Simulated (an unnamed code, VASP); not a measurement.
# Two plane-wave programs on GaP

```
Ga P
1.0
     0.00000    2.69825    2.69825
     2.69825    0.00000    2.69825
     2.69825    2.69825    0.00000
Ga P
1 1
Direct
  0.00000 0.00000 0.00000
  0.25000 0.25000 0.25000
```

Change from the starting cell: strained cell.

Alike in both runs: functional r2SCAN; k mesh 8 × 8 × 8; occupations gaussian, width 0.02 eV; no spin polarisation.

The unnamed code relaxed the structure, and its values are those at the end. VASP's run is a single point on that final structure, the one shown.

```csv
,VASP,unnamed code
version,VASP 6.6.1,unnamed code
potentials or method,"VASP PAW PBE potentials, release 64 (Ga_d, P)","scalar-relativistic, plane waves, PAW"
plane-wave cutoff (eV),550,500
valence electrons in the cell,18,18
```

VASP gave:

| Item | Value |
| --- | --- |
| gap on the k mesh at the Fermi level (eV) | 1.85 |
| least direct gap on the mesh (eV) | 2.61 |
| pressure (GPa) | 2.8 |

Task: Estimate the unnamed code's values.

Result: gap on the k mesh at the Fermi level (eV): 1.85; least direct gap on the mesh (eV): 2.63; pressure (GPa): 2.9.

VASP's potentials were made for PBE, not for r2SCAN. The unnamed code's warnings: stress scf threshold loose.

Time and hardware:

|  | unnamed code | VASP |
| --- | --- | --- |
| wall time | 3.1 s | not given |
| run on | 4 threads | 1 core |
| processor | AMD EPYC 7R43 (Zen 3) | Intel Xeon Platinum 8259CL (Skylake/Cascade Lake) |
| launch command | `dft run input.yaml --threads 4 --pin off --max-ram 8192MiB --backend cpu --events-out ev --progress --plain --runs-dir out` | `mpirun -np 1 vasp_std > vasp.out` |

Each time is that of a single run on a host shared with other jobs, which can slow it. The unnamed code's time covers its whole relaxation. The unnamed code was a development build.
